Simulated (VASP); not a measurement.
# Co (Fm-3m) in VASP: notebook

The runs below take Co through single point, with PBE.

Everything below comes from runs of VASP 6.6.1. Logs are shortened: lines on timing, memory, paths and dates and some standing lists are left out, and cuts for length are marked.

**1. The cell of the first run**

It takes space group Fm-3m (No. 225, cubic). Conventional cell: a = 3.573 Å, b = 3.573 Å, c = 3.573 Å, α = 90.00°, β = 90.00°, γ = 90.00°. Co (site symmetry m-3m) has 12 Co at 2.53 Å within 3.3 Å.

This isn't the form of Co at room conditions, which is hcp.

**2. Single point, PBE, collinear spin, antiferromagnetic start**

Input file INCAR:

```
ALGO = Normal ; EDIFF = 1E-6
ENCUT = 520 ; GGA = PE
ISIF = 2 ; ISMEAR = -1
ISPIN = 2 ; ISYM = 0
LASPH = T ; LCHARG = T
LELF = T ; LMAXMIX = 4
LORBIT = 11 ; LREAL = F
LVHAR = T ; LWAVE = F
MAGMOM = 1.5 -1.5 ; NBANDS = 20
NELM = 150 ; PREC = Accurate
SIGMA = 0.1
```

Input file KPOINTS:

```
k-points
0
Gamma
  13 8 11
```

Input file POSCAR:

```
Co
1.0
    0.0000000000     -1.7865000000     -1.7865000000
   -3.5730000000     -1.7865000000     -1.7865000000
    0.0000000000      1.7865000000     -1.7865000000
Co
2
Direct
    0.0000000000      0.0000000000      0.0000000000
    0.0000000000      0.5000000000      0.5000000000
```

Potentials or basis: VASP PAW PBE potentials, release 64 (Co).

On the command line:

```console
$ cat potpaw_PBE.64/Co/POTCAR > POTCAR
$ mpirun -np 1 vasp_std > vasp.out
```

OUTCAR:

```text
EDIFF = 1E-6
   ENCUT = 520
   GGA = PE
   ISIF = 2
   ISMEAR = -1
   ISPIN = 2
   ISYM = 0
   LASPH = T
   LORBIT = 11
   LREAL = F
   NELM = 150
   PREC = Accurate

 ion  position               nearest neighbor table
   1  0.000  0.000  0.000-   2 2.53   2 2.53   2 2.53   2 2.53   2 2.53   2 2.53   2 2.53   2 2.53

   2  0.000  0.500  0.500-   1 2.53   1 2.53   1 2.53   1 2.53   1 2.53   1 2.53   1 2.53   1 2.53

IMPORTANT INFORMATION: All symmetrisations will be switched off!
NOSYMM: (Re-)initialisation of all symmetry stuff for point group C_1.

----------------------------------------------------------------------------------------

                                     Primitive cell

  volume of cell :      22.8070

  direct lattice vectors                    reciprocal lattice vectors
     0.000000000 -1.786500000 -1.786500000     0.279876854 -0.279876854 -0.279876854
    -3.573000000 -1.786500000 -1.786500000    -0.279876854  0.000000000  0.000000000
     0.000000000  1.786500000 -1.786500000     0.000000000  0.279876854 -0.279876854

  length of vectors
     2.526492529  4.376013425  2.526492529     0.484760931  0.279876854  0.395805643

  position of ions in fractional coordinates (direct lattice)
     0.000000000  0.000000000  0.000000000
     0.000000000  0.500000000  0.500000000

  ion indices of the primitive-cell ions
   primitive index   ion index
                 1           1
                 2           2

----------------------------------------------------------------------------------------

 KPOINTS: k-points

Automatic generation of k-mesh.
 Grid dimensions read from file:
 generate k-points for:   13    8   11

 Generating k-lattice:

  Cartesian coordinates                     Fractional coordinates (reciprocal lattice)
     0.021528989 -0.021528989 -0.021528989     0.076923077  0.000000000  0.000000000
    -0.034984607  0.000000000  0.000000000     0.000000000  0.125000000  0.000000000
     0.000000000  0.025443350 -0.025443350     0.000000000  0.000000000  0.090909091

  Length of vectors
     0.037289302  0.034984607  0.035982331

  Shift w.r.t. Gamma in fractional coordinates (k-lattice)
     0.000000000  0.000000000  0.000000000

 -----------------------------------------------------------------------------
|                                                                             |
|           W    W    AA    RRRRR   N    N  II  N    N   GGGG   !!!           |
|           W    W   A  A   R    R  NN   N  II  NN   N  G    G  !!!           |
|           W    W  A    A  R    R  N N  N  II  N N  N  G       !!!           |
|           W WW W  AAAAAA  RRRRR   N  N N  II  N  N N  G  GGG   !            |
|           WW  WW  A    A  R   R   N   NN  II  N   NN  G    G                |
|           W    W  A    A  R    R  N    N  II  N    N   GGGG   !!!           |
|                                                                             |
|     Your reciprocal lattice and k-lattice belong to different lattice       |
|     classes:                                                                |
|                                                                             |
|        The reciprocal lattice is simple tetragonal,                         |
|        whereas your k-lattice is simple monoclinic.                         |
|                                                                             |
|     Results are often still useful ...                                      |
|                                                                             |
 -----------------------------------------------------------------------------

 WARNING: IBZKPT: internal override: KBLOWUP is changed to .FALSE.
      ... skipping the blow-up phase ...

 Subroutine IBZKPT returns following result:
 ===========================================

 Found    573 irreducible k-points:

 Following reciprocal coordinates:
            Coordinates               Weight
  0.000000  0.000000  0.000000      1.000000
  0.076923  0.000000  0.000000      2.000000
  0.153846  0.000000  0.000000      2.000000
  0.230769  0.000000  0.000000      2.000000
  0.307692  0.000000  0.000000      2.000000
  0.384615  0.000000  0.000000      2.000000
[... 16 lines left out ...]
  0.153846  0.250000  0.000000      2.000000
  0.230769  0.250000  0.000000      2.000000
 [... further k-points ...]
   k-points           NKPTS =    573   k-points in BZ     NKDIM =    573   number of bands    NBANDS=     20
   number of dos      NEDOS =    301   number of ions     NIONS =      2
   total plane-waves  NPLWV =  14400
   dimension x,y,z NGX =    20 NGY =   36 NGZ =   20
   dimension x,y,z NGXF=    40 NGYF=   72 NGZF=   40
   ions per type =               2
   NGX,Y,Z   is equivalent  to a cutoff of  13.16, 13.68, 13.16 a.u.
   NGXF,Y,Z  is equivalent  to a cutoff of  26.32, 27.35, 26.32 a.u.
 SYSTEM =  unknown system
   PREC   = accura    normal or accurate (medium, high low for compatibility)
   ISTART =      0    job   : 0-new  1-cont  2-samecut
   ICHARG =      2    charge: 1-file 2-atom 10-const
   ISPIN  =      2    spin polarized calculation?
   LNONCOLLINEAR =      F non collinear calculations
   LSORBIT =      F    spin-orbit coupling
   LASPH  =      T    aspherical Exc in radial PAW
   ENCUT  =  520.0 eV  38.22 Ry    6.18 a.u.   4.70  8.14  4.70*2*pi/ulx,y,z
   NELM   =    150;   NELMIN=  2; NELMDL= -5     # of ELM steps
   EDIFF  = 0.1E-05   stopping-criterion for ELM
   LREAL  =      F    real-space projection
   EDIFFG = 0.1E-04   stopping-criterion for IOM
   NSW    =      0    number of steps for IOM
   IBRION =     -1    ionic relax: 0-MD 1-quasi-New 2-CG
   NFREE  =      0    steps in history (QN), initial steepest desc. (CG)
   ISIF   =      2    stress and relaxation
   ISYM   =      0    0-nonsym 1-usesym 2-fastsym
   POTIM  = 0.5000    time-step for ionic-motion
   TEBEG  =    0.0;   TEEND  =   0.0 temperature during run
   PSTRESS=    0.0 pullay stress
   NELECT =      18.0000    total number of electrons
   NUPDOWN=      -1.0000    fix difference up-down
   EMIN   =  10.00;   EMAX   =-10.00  energy-range for DOS
   EFERMI =   0.00;   METHOD = LEGACY
   ISMEAR =    -1;   SIGMA  =   0.10  broadening in eV -4-tet -1-fermi 0-gaus
   EFERMI_NEDOS =   21; number of points for ismear=-14 and -15
   IALGO  =     38    algorithm
   IMIX   =      4    mixing-type and parameters
     AMIX     =   0.40;   BMIX     =  1.00
     AMIX_MAG =   1.60;   BMIX_MAG =  1.00
  volume/ion in A,a.u.               =      11.40        76.95
  Fermi-wavevector in a.u.,A,eV,Ry     =   1.512897  2.858960 31.141788  2.288857
  Thomas-Fermi vector in A             =   2.622760
   LORBIT       =     11    0 simple, 1 ext, 2 COOP (PROOUT), +10 PAW based schemes
   GGA     = PE    functional components
   LHFCALC =     F    Hartree Fock is set to
   AEXX    =    0.0000 exact exchange contribution
   IVDW    =     0    specifies the selected vdW correction
   LEPSILON=     F    determine dielectric tensor
   LRPA    =     F    only Hartree local field effects (RPA)
 spin polarized calculation
  energy-cutoff  :      520.00
  volume of cell :       22.81
 maximum number of plane-waves:       633
   NGX =  9   NGY = 17   NGZ =  9

 number of electron      18.0000004 magnetization      -0.0000036

 number of electron      18.0000004 magnetization       0.0000133

 Free energy of the ion-electron system (eV)
  ---------------------------------------------------
  ext. energy  EPLUGINS =         0.00000000
  ---------------------------------------------------
  free energy    TOTEN  =       -13.60463245 eV

  energy without entropy =      -13.42666123  energy(sigma->0) =      -13.51564684

 E-fermi :   9.3675     XC(G=0): -13.1305

 val. band max:        9.3667969793   @ k =  -0.0769   0.3750   0.2727
 cond. band min:       9.3683033469   @ k =  -0.3846  -0.2500   0.3636
 fundamental gap:      0.0015063676
 Fermi energy:         9.3674661020

 spin component 1

 k-point     1 :       0.0000    0.0000    0.0000
  band No.  band energies     occupation
      1       0.9343      1.00000
      2       5.2007      1.00000
      3       5.7957      1.00000
      4       7.7229      1.00000
      5       7.7235      1.00000
      6       7.7237      1.00000
[... 12 lines left out ...]
     19      36.3261      0.00000
     20      36.3264      0.00000

 k-point     2 :       0.0769    0.0000    0.0000
  band No.  band energies     occupation
      1       1.1608      1.00000
      2       5.2911      1.00000
      3       5.8743      1.00000
      4       7.6565      1.00000
      5       7.7773      1.00000
      6       7.7776      1.00000
[... 498 lines left out ...]
 k-point    24 :       0.2308    0.2500    0.0000
  band No.  band energies     occupation
      1       2.2485      1.00000
      2       5.8514      1.00000
      3       6.2139      1.00000
      4       7.3542      1.00000
      5       7.9497      1.00000
      6       8.0161      1.00000
[... 12 lines left out ...]
     19      35.5062      0.00000
     20      37.5735      0.00000

 [... further k-points ...]

 spin component 2

 k-point     1 :       0.0000    0.0000    0.0000
  band No.  band energies     occupation
      1       0.9343      1.00000
      2       5.2007      1.00000
      3       5.7957      1.00000
      4       7.7229      1.00000
      5       7.7235      1.00000
      6       7.7238      1.00000
[... 12 lines left out ...]
     19      36.3258      0.00000
     20      36.3264      0.00000

 k-point     2 :       0.0769    0.0000    0.0000
  band No.  band energies     occupation
      1       1.1608      1.00000
      2       5.2911      1.00000
      3       5.8743      1.00000
      4       7.6565      1.00000
      5       7.7773      1.00000
      6       7.7776      1.00000
[... 498 lines left out ...]
 k-point    24 :       0.2308    0.2500    0.0000
  band No.  band energies     occupation
      1       2.2485      1.00000
      2       5.8514      1.00000
      3       6.2139      1.00000
      4       7.3542      1.00000
      5       7.9497      1.00000
      6       8.0162      1.00000
[... 12 lines left out ...]
     19      35.5062      0.00000
     20      37.5735      0.00000

 [... further k-points ...]
[... 5 lines left out ...]
  --------------------------------------------------------------------------------------
  -------------------------------------------------------------------------------------
  Total       -2.8090986     -2.8030047     -2.8030054     -0.0018235     -0.0075139     -0.0018226
  in kB     -197.3369989   -196.9089048   -196.9089526     -0.1280980     -0.5278430     -0.1280358
  external PRESSURE =    -197.0516188 kB  Pullay stress =       0.0000000 kB

 VOLUME and BASIS-vectors are now :
 -----------------------------------------------------------------------------
  energy-cutoff  :      520.00
  volume of cell :       22.81
      direct lattice vectors                 reciprocal lattice vectors
     0.000000000 -1.786500000 -1.786500000     0.279876854 -0.279876854 -0.279876854
    -3.573000000 -1.786500000 -1.786500000    -0.279876854  0.000000000  0.000000000
     0.000000000  1.786500000 -1.786500000     0.000000000  0.279876854 -0.279876854

 POSITION                                       TOTAL-FORCE (eV/Angst)
 -----------------------------------------------------------------------------------
      0.00000      0.00000      0.00000        -0.000000      0.000000     -0.000000
     -1.78650      0.00000     -1.78650         0.000000     -0.000000      0.000000
 -----------------------------------------------------------------------------------
    total drift:                               -0.000000      0.000000     -0.000000

  FREE ENERGIE OF THE ION-ELECTRON SYSTEM (eV)
  ---------------------------------------------------
  free  energy   TOTEN  =       -13.6046324487 eV

  energy  without entropy=      -13.4266612270  energy(sigma->0) =      -13.51564684

 total charge

# of ion       s       p       d       tot
------------------------------------------
    1        0.462   0.470   7.249   8.181
    2        0.462   0.470   7.249   8.181
--------------------------------------------------
tot          0.924   0.940  14.498  16.362

 magnetization (x)

# of ion       s       p       d       tot
------------------------------------------
    1       -0.000  -0.000  -0.000  -0.000
    2        0.000   0.000   0.000   0.000
--------------------------------------------------
tot         -0.000  -0.000   0.000   0.000
```

Run time: 40 min. Hardware: 1 thread of Intel Xeon 8259CL, shared host; peak memory 0.46 GiB.

What came out:

| Quantity | Value |
| --- | --- |
| Free energy | -13.6046 eV |
| Pressure | -19.7 GPa |
| Band gap on the k mesh | zero (filled and empty bands overlap) |
| Net moment | 0.00 μB per cell |
| Valence electrons inside the program's atomic spheres | Co 8.18 |

Levels at points of the mesh, in eV from the Fermi level:
Spin up:
```
           k point  band 5  band 6  band 7  band 8  band 9  band 10  band 11  band 12  band 13  band 14
(0.00, 0.00, 0.00)   -1.64   -1.64   -0.48   -0.48    0.28     0.49     0.49     2.71     9.76    14.75
(0.00, 0.50, 0.00)   -1.18   -1.18   -0.74   -0.74   -0.74    -0.74    -0.11    -0.11    19.17    19.17
```
Spin down:
```tsv
k point	band 6	band 7	band 8	band 9	band 10	band 11	band 12	band 13
(0.00, 0.00, 0.00)	-1.64	-0.48	-0.48	0.28	0.49	0.49	2.71	9.76
(0.00, 0.50, 0.00)	-1.18	-0.74	-0.74	-0.74	-0.74	-0.11	-0.11	19.17
```

Caveat: the cell stands under tension; the moments typed at the start vanished in this run.

**3. Single point, PBE, collinear spin, ferromagnetic start**

Input file INCAR:

```
PREC = Accurate
ENCUT = 520
EDIFF = 1E-6
ISMEAR = -1
SIGMA = 0.1
LREAL = False
LASPH = True
NELM = 150
ALGO = Normal
ISIF = 2
LWAVE = False
LCHARG = True
ISPIN = 2
MAGMOM = 1.92 1.92
LORBIT = 11
LMAXMIX = 4
GGA = PE
LELF = True
LVHAR = True
NBANDS = 20
ISYM = 0
```

Input file KPOINTS:

```
regular mesh
0
Gamma
  13 8 11
```

POSCAR is that of step 2.

Potentials or basis: VASP PAW PBE potentials, release 64 (Co).

On the command line:

```console
$ cat potpaw_PBE.64/Co/POTCAR > POTCAR
$ mpirun -np 1 vasp_std > vasp.out
```

Run time: 6.5 min. Hardware: 1 thread of Intel Xeon Platinum 8488C (Sapphire Rapids), shared host; peak memory 0.44 GiB.

It converged, with:

```yaml
Free_energy: -14.0477 eV
Pressure: -8.8 GPa
Net_moment: 3.32 μB per cell
Site_moments: Co +1.69 μB
Valence_electrons_inside_the_program's_atomic_spheres: Co 8.18
```

Stress tensor (GPa, compression positive):
```
-8.71 -0.02 -0.02
-0.02 -8.91 -0.06
-0.02 -0.06 -8.91
```

Levels at points of the mesh, in eV from the Fermi level:
Spin up:
```csv
k point,band 7,band 8,band 9,band 10,band 11,band 12,band 13,band 14,band 15,band 16
"(0.00, 0.00, 0.00)",-1.71,-1.71,-0.98,-0.62,-0.62,2.42,9.06,14.38,14.38,19.25
"(0.00, 0.50, 0.00)",-1.79,-1.79,-1.79,-1.79,-1.35,-1.35,18.74,18.74,18.74,18.74
```
Spin down:
| k point | band 6 | band 7 | band 8 | band 9 | band 10 | band 11 |
| --- | --- | --- | --- | --- | --- | --- |
| (0.00, 0.00, 0.00) | -1.06 | 0.30 | 0.31 | 1.12 | 1.21 | 1.22 |
| (0.00, 0.50, 0.00) | -0.56 | -0.12 | -0.12 | -0.12 | -0.12 | 0.71 |

Caveat: the cell stands under tension.
